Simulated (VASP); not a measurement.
# Ni: single point with revPBE

Ni:

```
CELL_PARAMETERS angstrom
2.34470 0.00000 0.00000
0.00000 2.34470 0.00000
0.00000 0.00000 2.34470
ATOMIC_POSITIONS crystal
Ni 0.00000 0.00000 0.00000
```

This isn't the form of Ni at room conditions, which is fcc.

```yaml
Program: VASP 6.6.1
Task: single point
Functional: revPBE
Potentials_or_basis: VASP PAW PBE potentials, release 64 (Ni)
Cutoff: 600 eV
k_mesh: 15 × 15 × 15
Occupations: fermi-dirac, width 0.1 eV
Spin: no spin polarisation
Dipole_correction: no
Further_INCAR_settings: ALGO = Normal; EDIFF = 1e-06; NBANDS = 11
```

```json
{
 "Pressure": "-0.1 GPa",
 "Band gap on the k mesh": "zero (bands 5 and 6 overlap by 1.12 eV)"
}
```

Levels at points of the mesh, in eV from the Fermi level:
```csv
k point,band 3,band 4,band 5,band 6,band 7,band 8
"(0.00, 0.00, 0.00)",-3.16,0.04,0.04,0.04,19.28,19.28
```

Wall time 8.9 s on 1 thread of Intel(R) Xeon(R) Platinum 8488C (Sapphire Rapids), on a shared host, peak memory 0.13 GiB.

Caveat: the PAW data sets were made with another functional, which shifts forces and pressure a little; the run has no spin polarisation. Spin polarisation is off, so any magnetic state and its effect on volume and gap are missing.
